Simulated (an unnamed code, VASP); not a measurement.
Two plane-wave programs on ZrN

The input INCAR:

```
SYSTEM = ZrN
ALGO = Normal
EDIFF = 1E-6
ENCUT = 600
GGA = PE
GGA_COMPAT = .False.
ISIF = 2
ISMEAR = 0
LASPH = .True.
LCHARG = .False.
LREAL = .False.
LWAVE = .False.
NBANDS = 16
NELM = 120
PREC = Accurate
SIGMA = 0.0291
```

KPOINTS

```
k-points
0
Gamma
  9 9 9
  0 0 0
```

POSCAR

```
ZrN
1.0
    0.0000000000      2.3826060000      2.3826060000
    2.3826060000      0.0000000000      2.3826060000
    2.3826060000      2.3826060000      0.0000000000
Zr N
1 1
Direct
    0.0000000000      0.0000000000      0.0000000000
    0.5000000000      0.5000000000      0.5000000000
```

Input for the unnamed code:

```yaml
crystal:
  lattice:
    - [0.0, 2.382606, 2.382606]
    - [2.382606, 0.0, 2.382606]
    - [2.382606, 2.382606, 0.0]
  atoms:
    - { symbol: Zr, position: [0.0, 0.0, 0.0] }
    - { symbol: "N", position: [0.5, 0.5, 0.5] }
  symmetry: { tolerance: 0.0003 }
kpoints:
  mp_grid: { grid: [9, 9, 9], shift: [0, 0, 0] }
  band_path:
    path:
      - [0.0, 0.0, 0.0]
      - [0.5, 0.0, 0.5]
      - [0.625, 0.25, 0.625]
      - [0.375, 0.375, 0.75]
      - [0.0, 0.0, 0.0]
      - [0.5, 0.5, 0.5]
      - [0.5, 0.25, 0.75]
      - [0.5, 0.0, 0.5]
    npoints: 8
magnetization:
  spin_polarized: false
scf:
  occupations: { method: gaussian, width: 0.0291 }
  lower_state_search: "off"
  max_iter: 200
hamiltonian:
  pseudopotentials: { kind: paw }
  xc: pbe
basis:
  ecutwfc: 420
  fft_grid_basis: typed
output:
  forces: true
  stress: true
  eigenvalues: true
  bader: true
  populations: true
  elf: true
  write_potential: true
  volumetric_format: npy
  dos:
    e_range: [-12, 8]
    de: 0.05
    projected: { site_lists: { "N": ["N"], Zr: [Zr] } }
checkpoint:
  read: saved_state
```

Alike in both runs: task single point; functional PBE; k mesh 9 × 9 × 9; occupations gaussian, width 0.0291 eV; no spin polarisation.

|  | VASP | unnamed code |
| --- | --- | --- |
| version | VASP 6.6.1 | unnamed code |
| potentials or method | VASP PAW PBE potentials, release 64 (Zr_sv, N), cutoff 600 eV | PAW plane waves |
| valence electrons in the cell | 17 | 17 |

```tsv
	VASP	unnamed code	unnamed code less VASP
pressure (GPa)	-21.4	-21.5	-0.08
```
